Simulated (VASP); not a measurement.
# Co (I4_1/amd) in VASP: relaxation of cell and atoms with LDA

Aim: the relaxation of cell and atoms of Co with LDA.

Program: VASP 6.6.1. These are calculated values, not measurements. Logs are shortened: lines on timing, memory, paths and dates and some standing lists are left out, and cuts for length are marked.

## (1) The cell of the first run

Symmetry: I4_1/amd, No. 141, tetragonal system. Conventional cell: a = 4.081 Å, b = 4.081 Å, c = 2.305 Å, α = 90.00°, β = 90.00°, γ = 90.00°. Co (site symmetry -4m2) has 10 Co at 2.12 to 2.67 Å within 2.8 Å.

## (2) Relaxation of cell and atoms, LDA, collinear spin, ferromagnetic start, target pressure 29 GPa, at which the enthalpy is minimised

INCAR

```
PREC = Accurate
ENCUT = 600
EDIFF = 1E-6
ISMEAR = -1
SIGMA = 0.08
LREAL = F
LASPH = T
NELM = 150
ALGO = Normal
ISIF = 3
LWAVE = F
LCHARG = F
ISPIN = 2
MAGMOM = 1.7 1.7
LORBIT = 11
LMAXMIX = 4
IBRION = 2
NSW = 32
EDIFFG = -0.005
PSTRESS = 290.0
KPAR = 4
```

KPOINTS

```
Automatic mesh
0
Gamma
  19 19 19
```

POSCAR

```
Co
1.0
   -2.0404222524      2.0404222524      1.1524397385
    2.0404222524     -2.0404222524      1.1524397385
    2.0404222524      2.0404222524     -1.1524397385
Co
2
Direct
   -0.3750000000     -0.1250000000     -0.2500000000
    0.3750000000      0.1250000000      0.2500000000
```

Potentials or basis: VASP PAW LDA potentials, release 64 (Co).

Launch:

```bash
> cat potpaw_LDA.64/Co/POTCAR > POTCAR
> mpirun -np 4 vasp_std > vasp.out
```

OUTCAR:

```text
PREC = Accurate
   ENCUT = 600
   EDIFF = 1E-6
   ISMEAR = -1
   LREAL = F
   LASPH = T
   NELM = 150
   ISIF = 3
   ISPIN = 2
   LORBIT = 11
   IBRION = 2
   NSW = 32
   EDIFFG = -0.005
   PSTRESS = 290.0

 ion  position               nearest neighbor table
   1  0.625  0.875  0.750-   2 2.12   2 2.12   2 2.12   2 2.12   2 2.67   2 2.67   2 2.67   2 2.67

   2  0.375  0.125  0.250-   1 2.12   1 2.12   1 2.12   1 2.12   1 2.67   1 2.67   1 2.67   1 2.67

  LATTYP: Found a body centered tetragonal cell.
 ALAT       =     4.0808445048
 C/A-ratio  =     0.5648045335

  Lattice vectors:

 A1 = (  -2.0404222524,   2.0404222524,   1.1524397385)
 A2 = (   2.0404222524,  -2.0404222524,   1.1524397385)
 A3 = (   2.0404222524,   2.0404222524,  -1.1524397385)

Analysis of symmetry for initial positions (statically):
=====================================================================
 Subroutine PRICEL returns:
 Original cell was already a primitive cell.

 Routine SETGRP: Setting up the symmetry group for a
 body centered tetragonal supercell.

 Subroutine GETGRP returns: Found 16 space group operations
 (whereof  4 operations were pure point group operations)
 out of a pool of 16 trial point group operations.

The static configuration has the point symmetry C_2h.
 The point group associated with its full space group is D_4h.

Analysis of symmetry for dynamics (positions and initial velocities):
=====================================================================
 Subroutine PRICEL returns:
 Original cell was already a primitive cell.

 Routine SETGRP: Setting up the symmetry group for a
 body centered tetragonal supercell.

 Subroutine GETGRP returns: Found 16 space group operations
 (whereof  4 operations were pure point group operations)
 out of a pool of 16 trial point group operations.

The dynamic configuration has the point symmetry C_2h.
 The point group associated with its full space group is D_4h.

Analysis of structural, dynamic, and magnetic symmetry:
=====================================================================
 Subroutine PRICEL returns:
 Original cell was already a primitive cell.

 Routine SETGRP: Setting up the symmetry group for a
 body centered tetragonal supercell.

 Subroutine GETGRP returns: Found 16 space group operations
 (whereof  4 operations were pure point group operations)
 out of a pool of 16 trial point group operations.

The overall configuration has the point symmetry C_2h.
 The point group associated with its full space group is D_4h.

 Subroutine INISYM returns: Found 16 space group operations
 (whereof  4 operations are pure point group operations),
 and found     1 'primitive' translations

----------------------------------------------------------------------------------------

                                     Primitive cell

  volume of cell :      19.1919

  direct lattice vectors                    reciprocal lattice vectors
    -2.040422252  2.040422252  1.152439739     0.000000000  0.245047318  0.433862165
     2.040422252 -2.040422252  1.152439739     0.245047318  0.000000000  0.433862165
     2.040422252  2.040422252 -1.152439739     0.245047318  0.245047318  0.000000000

  length of vectors
     3.107211497  3.107211497  3.107211497     0.498281613  0.498281613  0.346549240

  position of ions in fractional coordinates (direct lattice)
     0.625000000  0.875000000  0.750000000
     0.375000000  0.125000000  0.250000000

  ion indices of the primitive-cell ions
   primitive index   ion index
                 1           1
                 2           2

----------------------------------------------------------------------------------------

 KPOINTS: Automatic mesh

Automatic generation of k-mesh.
 Grid dimensions read from file:
 generate k-points for:   19   19   19

 Generating k-lattice:

  Cartesian coordinates                     Fractional coordinates (reciprocal lattice)
     0.000000000  0.012897227  0.022834851     0.052631579  0.000000000 -0.000000000
     0.012897227  0.000000000  0.022834851     0.000000000  0.052631579 -0.000000000
     0.012897227  0.012897227  0.000000000     0.000000000  0.000000000  0.052631579

  Length of vectors
     0.026225348  0.026225348  0.018239434

  Shift w.r.t. Gamma in fractional coordinates (k-lattice)
     0.000000000  0.000000000  0.000000000

 Subroutine IBZKPT returns following result:
 ===========================================

 Found    550 irreducible k-points:

 Following reciprocal coordinates:
            Coordinates               Weight
  0.000000  0.000000  0.000000      1.000000
  0.052632  0.000000 -0.000000      8.000000
  0.105263  0.000000 -0.000000      8.000000
  0.157895  0.000000 -0.000000      8.000000
  0.210526  0.000000  0.000000      8.000000
  0.263158  0.000000 -0.000000      8.000000
[... 16 lines left out ...]
 -0.315789  0.052632  0.000000     16.000000
 -0.263158  0.052632  0.000000     16.000000
 [... further k-points ...]
   k-points           NKPTS =    550   k-points in BZ     NKDIM =    550   number of bands    NBANDS=     15
   number of dos      NEDOS =    301   number of ions     NIONS =      2
   total plane-waves  NPLWV =  21952
   dimension x,y,z NGX =    28 NGY =   28 NGZ =   28
   dimension x,y,z NGXF=    56 NGYF=   56 NGZF=   56
   ions per type =               2
   NGX,Y,Z   is equivalent  to a cutoff of  14.98, 14.98, 14.98 a.u.
   NGXF,Y,Z  is equivalent  to a cutoff of  29.96, 29.96, 29.96 a.u.
 SYSTEM =  unknown system
   PREC   = accura    normal or accurate (medium, high low for compatibility)
   ISTART =      0    job   : 0-new  1-cont  2-samecut
   ICHARG =      2    charge: 1-file 2-atom 10-const
   ISPIN  =      2    spin polarized calculation?
   LNONCOLLINEAR =      F non collinear calculations
   LSORBIT =      F    spin-orbit coupling
   LASPH  =      T    aspherical Exc in radial PAW
   ENCUT  =  600.0 eV  44.10 Ry    6.64 a.u.   6.21  6.21  6.21*2*pi/ulx,y,z
   NELM   =    150;   NELMIN=  2; NELMDL= -5     # of ELM steps
   EDIFF  = 0.1E-05   stopping-criterion for ELM
   LREAL  =      F    real-space projection
   EDIFFG = -.5E-02   stopping-criterion for IOM
   NSW    =     32    number of steps for IOM
   IBRION =      2    ionic relax: 0-MD 1-quasi-New 2-CG
   NFREE  =      1    steps in history (QN), initial steepest desc. (CG)
   ISIF   =      3    stress and relaxation
   ISYM   =      2    0-nonsym 1-usesym 2-fastsym
   POTIM  = 0.5000    time-step for ionic-motion
   TEBEG  =    0.0;   TEEND  =   0.0 temperature during run
   PSTRESS=  290.0 pullay stress
   NELECT =      18.0000    total number of electrons
   NUPDOWN=      -1.0000    fix difference up-down
   EMIN   =  10.00;   EMAX   =-10.00  energy-range for DOS
   EFERMI =   0.00;   METHOD = LEGACY
   ISMEAR =    -1;   SIGMA  =   0.08  broadening in eV -4-tet -1-fermi 0-gaus
   EFERMI_NEDOS =   21; number of points for ismear=-14 and -15
   IALGO  =     38    algorithm
   IMIX   =      4    mixing-type and parameters
     AMIX     =   0.40;   BMIX     =  1.00
     AMIX_MAG =   1.60;   BMIX_MAG =  1.00
  volume/ion in A,a.u.               =       9.60        64.76
  Fermi-wavevector in a.u.,A,eV,Ry     =   1.602481  3.028250 34.939018  2.567945
  Thomas-Fermi vector in A             =   2.699295
   LORBIT       =     11    0 simple, 1 ext, 2 COOP (PROOUT), +10 PAW based schemes
   GGA     = CA    functional components
   LHFCALC =     F    Hartree Fock is set to
   AEXX    =    0.0000 exact exchange contribution
   IVDW    =     0    specifies the selected vdW correction
   LEPSILON=     F    determine dielectric tensor
   LRPA    =     F    only Hartree local field effects (RPA)
 conjugate gradient relaxation of ions
 spin polarized calculation
  energy-cutoff  :      600.00
  volume of cell :       19.19
 maximum number of plane-waves:       660
 NGX is ok and might be reduce to    28

--------------------------------------- Ionic step        1  -------------------------------------------

 number of electron      18.0000006 magnetization       0.0130684

 number of electron      18.0000006 magnetization      -0.0008263

 Free energy of the ion-electron system (eV)
  ---------------------------------------------------
  ext. energy  EPLUGINS =         0.00000000
  ---------------------------------------------------
  free energy    TOTEN  =       -14.86795226 eV

  energy without entropy =      -14.79049909  energy(sigma->0) =      -14.82922567

------------------------ aborting loop because EDIFF is reached ----------------------------------------

  FORCE on cell =-STRESS in cart. coord.  units (eV):
  Direction    XX          YY          ZZ          XY          YZ          ZX
  --------------------------------------------------------------------------------------
  -------------------------------------------------------------------------------------
  Total        3.1621492      3.1621492      3.2994483      0.0000000     -0.0000000      0.0000000
  in kB      263.9821835    263.9821835    275.4441761      0.0000000     -0.0000000      0.0000000
  external PRESSURE =     -22.1971523 kB  Pullay stress =     290.0000000 kB

 VOLUME and BASIS-vectors are now :
 -----------------------------------------------------------------------------
  energy-cutoff  :      600.00
  volume of cell :       19.19
      direct lattice vectors                 reciprocal lattice vectors
    -2.040422252  2.040422252  1.152439739     0.000000000  0.245047318  0.433862165
     2.040422252 -2.040422252  1.152439739     0.245047318  0.000000000  0.433862165
     2.040422252  2.040422252 -1.152439739     0.245047318  0.245047318  0.000000000
[... 122 lines left out ...]
  FREE ENERGIE OF THE ION-ELECTRON SYSTEM (eV)
  ---------------------------------------------------
  free  energy   TOTEN  =       -14.8480843548 eV

  energy  without entropy=      -14.7714267848  energy(sigma->0) =      -14.80975557

  enthalpy is  TOTEN    =       -11.3949629501 eV   P V=        3.4531214047

--------------------------------------- Ionic step        5  -------------------------------------------

 number of electron      18.0000005 magnetization       0.0000039

 Free energy of the ion-electron system (eV)
  ---------------------------------------------------
  ext. energy  EPLUGINS =         0.00000000
  ---------------------------------------------------
  free energy    TOTEN  =       -14.84893214 eV

  energy without entropy =      -14.77241782  energy(sigma->0) =      -14.81067498

 E-fermi :  12.0358     XC(G=0): -14.4461

 val. band max:       12.0333821542   @ k =  -0.3684  -0.3684   0.0526
 cond. band min:      12.0379222859   @ k =   0.2632   0.1579  -0.0000
 fundamental gap:      0.0045401317
 Fermi energy:        12.0357706922

 spin component 1

 k-point     1 :       0.0000    0.0000    0.0000
  band No.  band energies     occupation
      1       2.4231      1.00000
      2       6.2477      1.00000
      3       7.7309      1.00000
      4       8.4833      1.00000
      5       9.0629      1.00000
      6      11.2582      0.99994
      7      11.2582      0.99994
      8      11.3207      0.99987
      9      11.3207      0.99987
     10      12.8010      0.00007
     11      13.5193      0.00000
     12      19.9882      0.00000
     13      19.9882      0.00000
     14      27.0682      0.00000
     15      29.9356      0.00000
[... 397 lines left out ...]
 k-point    24 :      -0.2632    0.0526    0.0000
  band No.  band energies     occupation
      1       4.3809      1.00000
      2       7.0315      1.00000
      3       7.9798      1.00000
      4       8.8122      1.00000
      5       9.4670      1.00000
      6       9.8905      1.00000
      7      10.8045      1.00000
      8      11.0419      1.00000
      9      11.2647      0.99993
     10      12.4163      0.00852
     11      13.0836      0.00000
     12      19.9059      0.00000
     13      21.6965      0.00000
     14      28.2140      0.00000
     15      29.8429      0.00000

 [... further k-points ...]

 spin component 2

 k-point     1 :       0.0000    0.0000    0.0000
  band No.  band energies     occupation
      1       2.4231      1.00000
      2       6.2477      1.00000
      3       7.7309      1.00000
      4       8.4833      1.00000
      5       9.0629      1.00000
      6      11.2582      0.99994
      7      11.2582      0.99994
      8      11.3207      0.99987
      9      11.3207      0.99987
     10      12.8010      0.00007
     11      13.5193      0.00000
     12      19.9882      0.00000
     13      19.9882      0.00000
     14      27.0682      0.00000
     15      29.9356      0.00000
[... 436 lines left out ...]
 POSITION                                       TOTAL-FORCE (eV/Angst)
 -----------------------------------------------------------------------------------
      2.03479      1.01739      0.86415        -0.000000      0.000000      0.000000
     -0.00000      1.01739      0.28805         0.000000     -0.000000     -0.000000
 -----------------------------------------------------------------------------------
    total drift:                                0.000000      0.000000     -0.000000

  FREE ENERGIE OF THE ION-ELECTRON SYSTEM (eV)
  ---------------------------------------------------
  free  energy   TOTEN  =       -14.8489321384 eV

  energy  without entropy=      -14.7724178205  energy(sigma->0) =      -14.81067498

  enthalpy is  TOTEN    =       -11.3949906895 eV   P V=        3.4539414488

 reached required accuracy - stopping structural energy minimisation

 total charge

# of ion       s       p       d       tot
------------------------------------------
    1        0.580   0.622   7.504   8.706
    2        0.580   0.622   7.504   8.706
--------------------------------------------------
tot          1.160   1.244  15.009  17.413

 magnetization (x)

# of ion       s       p       d       tot
------------------------------------------
    1       -0.000  -0.000   0.000   0.000
    2       -0.000  -0.000   0.000   0.000
--------------------------------------------------
tot         -0.000  -0.000   0.000   0.000
```

Run time: 12 min. Hardware: 4 MPI ranks of Oxide Virtual Turin-like, shared host; peak memory 0.37 GiB.

Results:

```yaml
Free_energy: -14.8489 eV
Relaxed_volume: 9.54 Å³/atom
Relaxed_cell: a = 3.100 Å, b = 3.100 Å, c = 3.100 Å, α = 97.94°, β = 97.94°, γ = 136.36°
Space_group_after_relaxing_to_0.1_Å: I4_1/amd (No. 141)
Energy_change_on_relaxing_the_run_minimises_the_enthalpy: +9.5 meV/atom
Ionic_steps: 5
Pressure_after_relaxing: 29.0 GPa
Band_gap_on_the_k_mesh: zero (filled and empty bands overlap)
Net_moment: 0.00 μB per cell
Valence_electrons_inside_the_program's_atomic_spheres: Co 8.71
```

Stress tensor (GPa, compression positive):
```
29.06  0.00  0.00
 0.00 29.06  0.00
 0.00  0.00 28.95
```

Step by step:
```tsv
step	energy change (eV)	largest force (eV/Å)	pressure (GPa)	volume (Å³)
1	0.0000	0.0000	26.78	19.19
2	0.0699	0.0000	34.40	18.82
3	0.0195	0.0000	29.05	19.08
4	0.0199	0.0000	29.11	19.08
5	0.0190	0.0000	29.02	19.08
```

Final structure:
```yaml
crystal:
  lattice:
    - [-2.03479, 2.03479, 1.15220]
    - [2.03479, -2.03479, 1.15220]
    - [2.03479, 2.03479, -1.15220]
  atoms:
    - { symbol: Co, position: [0.62500, 0.87500, 0.75000] }
    - { symbol: Co, position: [0.37500, 0.12500, 0.25000] }
```

Levels at points of the mesh, in eV from the Fermi level:
Spin up:
```
           k point  band 6  band 7  band 8  band 9  band 10  band 11  band 12  band 13
(0.00, 0.00, 0.00)   -0.78   -0.78   -0.72   -0.72     0.77     1.48     7.95     7.95
```
Spin down:
```tsv
k point	band 7	band 8	band 9	band 10	band 11	band 12
(0.00, 0.00, 0.00)	-0.78	-0.72	-0.72	0.77	1.48	7.95
```

Caveat: the cell is relaxed towards a set pressure, so the run minimises the enthalpy, not the energy; the moments typed at the start vanished in this run.
